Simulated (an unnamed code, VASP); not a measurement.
## Al3VN4 in VASP and in the unnamed code

Contents of INCAR:

```
SYSTEM = Al3VN4
PREC = Accurate ; ENCUT = 600
EDIFF = 1E-7 ; ISMEAR = 0
SIGMA = 0.1 ; LREAL = .FALSE.
LASPH = .TRUE. ; NELM = 150
ALGO = Normal ; ISIF = 3
LWAVE = .FALSE. ; LCHARG = .FALSE.
ISPIN = 2 ; MAGMOM = 0 0 0 2 0 0 0 0
LORBIT = 11 ; LMAXMIX = 4
GGA = PE ; IBRION = 2
NSW = 90 ; EDIFFG = -0.04
```

The input KPOINTS:

```
regular mesh
0
G
  4 4 4
  0 0 0
```

POSCAR

```
Al3VN4
1.0
    4.6702703300      0.0000000000      0.0000000000
    0.0000000000      4.6702703300      0.0000000000
    0.0000000000      0.0000000000      4.6702703300
Al V N
3 1 4
Direct
    0.5000000000      0.0000000000      0.0000000000
    0.0000000000      0.0000000000      0.5000000000
    0.0000000000      0.5000000000      0.0000000000
    0.5000000000      0.5000000000      0.5000000000
    0.0000000000      0.5000000000      0.5000000000
    0.5000000000      0.5000000000      0.0000000000
    0.0000000000      0.0000000000      0.0000000000
    0.5000000000      0.0000000000      0.5000000000
```

Input for the unnamed code:

```yaml
crystal:
  lattice:
    - [4.67027033, 0.0, 0.0]
    - [0.0, 4.67027033, 0.0]
    - [0.0, 0.0, 4.67027033]
  atoms:
    - { symbol: Al, position: [0.5, 0.0, 0.0] }
    - { symbol: Al, position: [0.0, 0.0, 0.5] }
    - { symbol: Al, position: [0.0, 0.5, 0.0] }
    - { symbol: V, position: [0.5, 0.5, 0.5], spin: 2.0 }
    - { symbol: "N", position: [0.0, 0.5, 0.5] }
    - { symbol: "N", position: [0.5, 0.5, 0.0] }
    - { symbol: "N", position: [0.0, 0.0, 0.0] }
    - { symbol: "N", position: [0.5, 0.0, 0.5] }
basis:
  ecutwfc: 420
kpoints:
  mp_grid: { grid: [4, 4, 4] }
hamiltonian:
  xc: pbe
scf:
  occupations: { method: gaussian, width: 0.1 }
  lower_state_search: "off"
output:
  forces: true
  stress: true
  eigenvalues: true
  populations: true
magnetization:
  spin_polarized: true
relax:
  adjacent_minimum: "off"
  f_tol: 0.04
  max_steps: 70
  cell: { stress_tol: 0.4 }
```

Alike in both runs: task relaxation of cell and atoms; functional PBE; k mesh 4 × 4 × 4; occupations gaussian, width 0.1 eV; collinear spin.

|  | VASP | unnamed code |
| --- | --- | --- |
| version | VASP 6.6.1 | unnamed code |
| potentials or method | VASP PAW PBE potentials, release 64 (Al, V_sv, N), cutoff 600 eV | scalar-relativistic, plane waves, PAW |
| valence electrons in the cell | 42 | 42 |

|  | VASP | unnamed code | unnamed code less VASP |
| --- | --- | --- | --- |
| gap on the k mesh at the Fermi level, each at its own relaxed structure (eV) | none | none | - |
| net moment per atom (μB) | 0.00 | 0.20 | +0.203 |
| size of the moment on the site where the two differ most (μB) | 0.00 | 1.14 | +1.144 |
| relaxed volume (Å³/atom) | 8.59 | 8.66 | +0.070 |
| relaxed length of the cell vector where the two differ most in proportion (Å) | 4.097 | 4.108 | +0.0110 |

The net moments are unlike, so the other rows may belong to different states. Site moments also hang on the region over which each program counts them. A gap of «none» marks a metal or a gap that the smearing closes.

Noted on VASP's run: the volume moved by over 15 %.

How long it took:

|  | VASP | unnamed code |
| --- | --- | --- |
| wall time | not given | 33 s |
| run on | 1 core | 1 thread |
| processor | Intel Xeon 8259CL | Intel Xeon Platinum 8259CL (Skylake/Cascade Lake) |
| launch command | `mpirun -np 1 vasp_std > vasp.out` | `dft run input.yaml --threads 1 --pin off --max-ram 2560MiB --backend cpu --events-out ev --progress --plain --runs-dir out` |

Each run was timed once on a host shared with other jobs, which can slow it. The unnamed code's time covers its whole relaxation, of 6 steps. The unnamed code was a development build. These times show the scale of the cost.
